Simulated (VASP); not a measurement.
# Si in VASP: notebook

The runs below take Si through single point, with PBE.

All numbers are computed with VASP 6.6.1; they aren't measurements. Logs are shortened: lines on timing, memory, paths and dates and some standing lists are left out, and cuts for length are marked.

### Step 1. The cell of the first run

The cell holds a slab with vacuum, 2 atoms: a = 4.135 Å, b = 4.135 Å, c = 16.000 Å, α = 90.00°, β = 90.00°, γ = 120.00°.

### Step 2. Single point, PBE (plane stretched by 1.06)

Contents of INCAR:

```
SYSTEM = Si
  PREC = Accurate
  ENCUT = 400
  EDIFF = 1E-6
  ISMEAR = -1
  SIGMA = 0.03
  LREAL = .False.
  LASPH = .True.
  NELM = 120
  ALGO = Normal
  ISIF = 2
  LWAVE = .False.
  LCHARG = .False.
  LDIPOL = .True.
  IDIPOL = 3
  DIPOL = 0.5 0.5 0.500
  GGA = PE
  NBANDS = 11
  GGA_COMPAT = .False.
  NELMDL = -8
```

Contents of KPOINTS:

```
Automatic mesh
0
Gamma
  9 9 1
  0 0 0
```

Contents of POSCAR:

```
Si
1.0
    4.1354006215      0.0000000000      0.0000000000
   -2.0677003108      3.5813619930      0.0000000000
    0.0000000000      0.0000000000     16.0000000000
Si
2
Direct
    0.3333333333      0.6666666667      0.5000000000
    0.6666666667      0.3333333333      0.5000000000
```

Potentials or basis: VASP PAW PBE potentials, release 64 (Si).

Started as:

```sh
cat potpaw_PBE.64/Si/POTCAR > POTCAR
mpirun -np 1 vasp_std > vasp.out
```

OUTCAR:

```text
SYSTEM = Si
   PREC = Accurate
   ENCUT = 400
   EDIFF = 1E-6
   ISMEAR = -1
   LREAL = .False.
   LASPH = .True.
   NELM = 120
   ISIF = 2
   GGA = PE
   NELMDL = -8

 ion  position               nearest neighbor table
   1  0.333  0.667  0.500-   2 2.39   2 2.39   2 2.39
   2  0.667  0.333  0.500-   1 2.39   1 2.39   1 2.39

  LATTYP: Found a hexagonal cell.
 ALAT       =     4.1354006215
 C/A-ratio  =     3.8690326439

  Lattice vectors:

 A1 = (   4.1354006215,   0.0000000000,   0.0000000000)
 A2 = (  -2.0677003108,   3.5813619930,   0.0000000000)
 A3 = (   0.0000000000,   0.0000000000,  16.0000000000)

Analysis of symmetry for initial positions (statically):
=====================================================================
 Subroutine PRICEL returns:
 Original cell was already a primitive cell.

 Routine SETGRP: Setting up the symmetry group for a
 hexagonal supercell.

 Subroutine GETGRP returns: Found 24 space group operations
 (whereof 24 operations were pure point group operations)
 out of a pool of 24 trial point group operations.

The static configuration has the point symmetry D_6h.

Analysis of symmetry for dynamics (positions and initial velocities):
=====================================================================
 Subroutine PRICEL returns:
 Original cell was already a primitive cell.

 Routine SETGRP: Setting up the symmetry group for a
 hexagonal supercell.

 Subroutine GETGRP returns: Found 24 space group operations
 (whereof 24 operations were pure point group operations)
 out of a pool of 24 trial point group operations.

The dynamic configuration has the point symmetry D_6h.

 Subroutine INISYM returns: Found 24 space group operations
 (whereof 24 operations are pure point group operations),
 and found     1 'primitive' translations

----------------------------------------------------------------------------------------

                                     Primitive cell

  volume of cell :     236.9659

  direct lattice vectors                    reciprocal lattice vectors
     4.135400621  0.000000000  0.000000000     0.241814540  0.139611690  0.000000000
    -2.067700311  3.581361993  0.000000000     0.000000000  0.279223380  0.000000000
     0.000000000  0.000000000 16.000000000     0.000000000  0.000000000  0.062500000

  length of vectors
     4.135400621  4.135400621 16.000000000     0.279223380  0.279223380  0.062500000

  position of ions in fractional coordinates (direct lattice)
     0.333333333  0.666666667  0.500000000
     0.666666667  0.333333333  0.500000000

  ion indices of the primitive-cell ions
   primitive index   ion index
                 1           1
                 2           2

----------------------------------------------------------------------------------------

 KPOINTS: Automatic mesh

Automatic generation of k-mesh.
 Grid dimensions read from file:
 generate k-points for:    9    9    1

 Generating k-lattice:

  Cartesian coordinates                     Fractional coordinates (reciprocal lattice)
     0.026868282  0.015512410  0.000000000     0.111111111  0.000000000  0.000000000
     0.000000000  0.031024820  0.000000000     0.000000000  0.111111111  0.000000000
     0.000000000  0.000000000  0.062500000     0.000000000  0.000000000  1.000000000

  Length of vectors
     0.031024820  0.031024820  0.062500000

  Shift w.r.t. Gamma in fractional coordinates (k-lattice)
     0.000000000  0.000000000  0.000000000

 Subroutine IBZKPT returns following result:
 ===========================================

 Found     12 irreducible k-points:

 Following reciprocal coordinates:
            Coordinates               Weight
  0.000000  0.000000  0.000000      1.000000
  0.111111  0.000000  0.000000      6.000000
  0.222222  0.000000  0.000000      6.000000
  0.333333  0.000000  0.000000      6.000000
  0.444444  0.000000  0.000000      6.000000
  0.111111  0.111111  0.000000      6.000000
  0.222222  0.111111  0.000000     12.000000
  0.333333  0.111111  0.000000     12.000000
  0.444444  0.111111  0.000000      6.000000
  0.222222  0.222222  0.000000      6.000000
  0.333333  0.222222  0.000000     12.000000
  0.333333  0.333333  0.000000      2.000000
   k-points           NKPTS =     12   k-points in BZ     NKDIM =     12   number of bands    NBANDS=     11
   number of dos      NEDOS =    301   number of ions     NIONS =      2
   total plane-waves  NPLWV =  84672
   dimension x,y,z NGX =    28 NGY =   28 NGZ =  108
   dimension x,y,z NGXF=    56 NGYF=   56 NGZF=  216
   ions per type =               2
   NGX,Y,Z   is equivalent  to a cutoff of  11.26, 11.26, 11.22 a.u.
   NGXF,Y,Z  is equivalent  to a cutoff of  22.51, 22.51, 22.44 a.u.
 SYSTEM =  Si
   PREC   = accura    normal or accurate (medium, high low for compatibility)
   ISTART =      0    job   : 0-new  1-cont  2-samecut
   ICHARG =      2    charge: 1-file 2-atom 10-const
   ISPIN  =      1    spin polarized calculation?
   LNONCOLLINEAR =      F non collinear calculations
   LSORBIT =      F    spin-orbit coupling
   LASPH  =      T    aspherical Exc in radial PAW
   ENCUT  =  400.0 eV  29.40 Ry    5.42 a.u.   6.74  6.74 26.09*2*pi/ulx,y,z
   NELM   =    120;   NELMIN=  2; NELMDL= -8     # of ELM steps
   EDIFF  = 0.1E-05   stopping-criterion for ELM
   LREAL  =      F    real-space projection
   EDIFFG = 0.1E-04   stopping-criterion for IOM
   NSW    =      0    number of steps for IOM
   IBRION =     -1    ionic relax: 0-MD 1-quasi-New 2-CG
   NFREE  =      0    steps in history (QN), initial steepest desc. (CG)
   ISIF   =      2    stress and relaxation
   ISYM   =      2    0-nonsym 1-usesym 2-fastsym
   POTIM  = 0.5000    time-step for ionic-motion
   TEBEG  =    0.0;   TEEND  =   0.0 temperature during run
   PSTRESS=    0.0 pullay stress
   NELECT =       8.0000    total number of electrons
   NUPDOWN=      -1.0000    fix difference up-down
   EMIN   =  10.00;   EMAX   =-10.00  energy-range for DOS
   EFERMI =   0.00;   METHOD = LEGACY
   ISMEAR =    -1;   SIGMA  =   0.03  broadening in eV -4-tet -1-fermi 0-gaus
   EFERMI_NEDOS =   21; number of points for ismear=-14 and -15
   IALGO  =     38    algorithm
   IMIX   =      4    mixing-type and parameters
     AMIX     =   0.40;   BMIX     =  1.00
     AMIX_MAG =   1.60;   BMIX_MAG =  1.00
  volume/ion in A,a.u.               =     118.48       799.56
  Fermi-wavevector in a.u.,A,eV,Ry     =   0.529106  0.999866  3.808998  0.279953
  Thomas-Fermi vector in A             =   1.551048
   LORBIT       =      0    0 simple, 1 ext, 2 COOP (PROOUT), +10 PAW based schemes
   GGA     = PE    functional components
   LHFCALC =     F    Hartree Fock is set to
   AEXX    =    0.0000 exact exchange contribution
   IVDW    =     0    specifies the selected vdW correction
   LEPSILON=     F    determine dielectric tensor
   LRPA    =     F    only Hartree local field effects (RPA)
 non-spin polarized calculation
  energy-cutoff  :      400.00
  volume of cell :      236.97
 maximum number of plane-waves:      4337
 NGX is ok and might be reduce to    28
   NGX = 13   NGY = 13   NGZ = 53

 number of electron       8.0000000 magnetization

 dipolmoment           0.000000      0.000000      0.000000 electrons x Angstroem

 Free energy of the ion-electron system (eV)
  ---------------------------------------------------
  ext. energy  EPLUGINS =         0.00000000
  ---------------------------------------------------
  free energy    TOTEN  =        -9.24259280 eV

  energy without entropy =       -9.24092524  energy(sigma->0) =       -9.24175902

 E-fermi :  -2.7671     XC(G=0):  -2.5500

 val. band max:       -3.0313878586   @ k =   0.0000   0.0000   0.0000
 cond. band min:      -2.7341221162   @ k =   0.3333   0.3333   0.0000
 fundamental gap:      0.2972657424
 Fermi energy:        -2.7670752765

 k-point     1 :       0.0000    0.0000    0.0000
  band No.  band energies     occupation
      1     -13.4465      2.00000
      2      -5.3827      2.00000
      3      -4.6389      2.00000
      4      -4.6389      2.00000
      5      -3.0314      1.99970
      6      -0.4155      0.00000
      7      -0.4155      0.00000
      8       0.5306      0.00000
      9       1.7757      0.00000
     10       2.1761      0.00000
     11       2.3018      0.00000

 k-point     2 :       0.1111    0.0000    0.0000
  band No.  band energies     occupation
      1     -13.3243      2.00000
      2      -5.7363      2.00000
      3      -5.2635      2.00000
      4      -4.8237      2.00000
      5      -2.1343      0.00000
      6      -0.3663      0.00000
      7       0.0211      0.00000
      8       0.6716      0.00000
      9       1.6665      0.00000
     10       1.9141      0.00000
     11       2.3192      0.00000

 k-point     3 :       0.2222    0.0000    0.0000
  band No.  band energies     occupation
      1     -12.9638      2.00000
      2      -7.2850      2.00000
      3      -5.2014      2.00000
      4      -4.9121      2.00000
      5      -1.8716      0.00000
      6       0.4312      0.00000
      7       0.7172      0.00000
      8       1.0896      0.00000
      9       1.1517      0.00000
     10       2.3238      0.00000
     11       2.7475      0.00000

 k-point     4 :       0.3333    0.0000    0.0000
  band No.  band energies     occupation
      1     -12.3929      2.00000
      2      -8.7037      2.00000
      3      -5.5383      2.00000
      4      -4.3563      2.00000
      5      -2.1760      0.00000
      6      -0.8400      0.00000
      7       1.7702      0.00000
      8       2.4796      0.00000
      9       2.7323      0.00000
     10       2.9835      0.00000
     11       3.4579      0.00000

 k-point     5 :       0.4444    0.0000    0.0000
  band No.  band energies     occupation
      1     -11.7513      2.00000
      2      -9.7804      2.00000
      3      -5.7251      2.00000
      4      -3.7324      2.00000
      5      -2.3871      0.00001
      6      -1.8481      0.00000
      7       2.6534      0.00000
      8       3.5940      0.00000
      9       3.7429      0.00000
     10       3.9044      0.00000
     11       4.4466      0.00000

 k-point     6 :       0.1111    0.1111    0.0000
  band No.  band energies     occupation
      1     -13.0826      2.00000
      2      -6.8335      2.00000
      3      -5.2202      2.00000
      4      -5.0280      2.00000
      5      -1.3859      0.00000
      6      -0.4195      0.00000
      7       0.8000      0.00000
      8       0.9504      0.00000
      9       1.1623      0.00000
     10       2.1817      0.00000
     11       2.6049      0.00000

 k-point     7 :       0.2222    0.1111    0.0000
  band No.  band energies     occupation
      1     -12.6127      2.00000
      2      -8.1510      2.00000
      3      -5.7332      2.00000
      4      -4.5704      2.00000
      5      -1.2994      0.00000
      6      -0.3500      0.00000
      7       0.5486      0.00000
      8       1.4999      0.00000
      9       2.6609      0.00000
     10       2.9062      0.00000
     11       3.1741      0.00000

 k-point     8 :       0.3333    0.1111    0.0000
  band No.  band energies     occupation
      1     -11.9694      2.00000
      2      -9.3633      2.00000
      3      -6.0825      2.00000
      4      -3.9454      2.00000
      5      -1.5578      0.00000
      6      -1.4619      0.00000
      7       2.2197      0.00000
      8       2.3116      0.00000
      9       2.7865      0.00000
     10       3.7628      0.00000
     11       4.0109      0.00000

 k-point     9 :       0.4444    0.1111    0.0000
  band No.  band energies     occupation
      1     -11.5064      2.00000
      2     -10.0240      2.00000
      3      -6.2028      2.00000
      4      -3.4965      2.00000
      5      -2.0837      0.00000
      6      -1.6601      0.00000
      7       2.6704      0.00000
      8       2.9704      0.00000
      9       3.4385      0.00000
     10       4.3587      0.00000
     11       4.8149      0.00000

 k-point    10 :       0.2222    0.2222    0.0000
  band No.  band energies     occupation
      1     -12.0521      2.00000
      2      -9.1185      2.00000
      3      -6.4207      2.00000
      4      -4.0265      2.00000
      5      -1.2470      0.00000
      6      -0.0034      0.00000
      7       0.3572      0.00000
      8       2.1648      0.00000
      9       2.3339      0.00000
     10       3.6211      0.00000
     11       3.8745      0.00000

 k-point    11 :       0.3333    0.2222    0.0000
  band No.  band energies     occupation
      1     -11.3814      2.00000
      2     -10.0205      2.00000
      3      -6.8061      2.00000
      4      -3.3798      2.00000
      5      -2.0888      0.00000
      6      -0.0246      0.00000
      7       1.8716      0.00000
      8       1.9690      0.00000
      9       2.9434      0.00000
     10       4.3522      0.00000
     11       4.5821      0.00000

 k-point    12 :       0.3333    0.3333    0.0000
  band No.  band energies     occupation
      1     -10.7022      2.00000
      2     -10.7022      2.00000
      3      -7.1014      2.00000
      4      -2.7341      0.50007
      5      -2.7341      0.50007
      6       1.5212      0.00000
      7       1.7378      0.00000
      8       1.7378      0.00000
      9       2.1754      0.00000
     10       4.2152      0.00000
     11       4.2152      0.00000

------------------------ aborting loop because EDIFF is reached ----------------------------------------

 vacuum level on the upper side and lower side of the slab       (xc-potential included)        -0.130        -0.130

  FORCE on cell =-STRESS in cart. coord.  units (eV):
  Direction    XX          YY          ZZ          XY          YZ          ZX
  --------------------------------------------------------------------------------------
  -------------------------------------------------------------------------------------
  Total       -4.2886224     -4.2886224     -0.0029659      0.0000000      0.0000000      0.0000000
  in kB      -28.9963008    -28.9963008     -0.0200528      0.0000000      0.0000000      0.0000000
  external PRESSURE =     -19.3375515 kB  Pullay stress =       0.0000000 kB

 VOLUME and BASIS-vectors are now :
 -----------------------------------------------------------------------------
  energy-cutoff  :      400.00
  volume of cell :      236.97
      direct lattice vectors                 reciprocal lattice vectors
     4.135400621  0.000000000  0.000000000     0.241814540  0.139611690  0.000000000
    -2.067700311  3.581361993  0.000000000     0.000000000  0.279223380  0.000000000
     0.000000000  0.000000000 16.000000000     0.000000000  0.000000000  0.062500000

 POSITION                                       TOTAL-FORCE (eV/Angst)
 -----------------------------------------------------------------------------------
     -0.00000      2.38757      8.00000        -0.000000      0.000000     -0.000000
      2.06770      1.19379      8.00000         0.000000     -0.000000      0.000000
 -----------------------------------------------------------------------------------
    total drift:                                0.000000     -0.000000      0.000000

  FREE ENERGIE OF THE ION-ELECTRON SYSTEM (eV)
  ---------------------------------------------------
  free  energy   TOTEN  =        -9.2425928031 eV

  energy  without entropy=       -9.2409252424  energy(sigma->0) =       -9.24175902

 vacuum level on the upper side and lower side of the slab         1.838         1.838
```

Run time: 30 s. Hardware: 1 thread of Intel Xeon 8481C, shared host; peak memory 0.26 GiB.

Results:

```
Free energy            : -9.2426 eV
Band gap on the k mesh : zero (bands 4 and 5 overlap by 0.30 eV)
```

Caveat: the cell differs from its parent crystal (plane stretched by 1.06).

[end of part 1 of 2]

The gap in the log of VASP goes by the Fermi energy; the results here count the filled bands.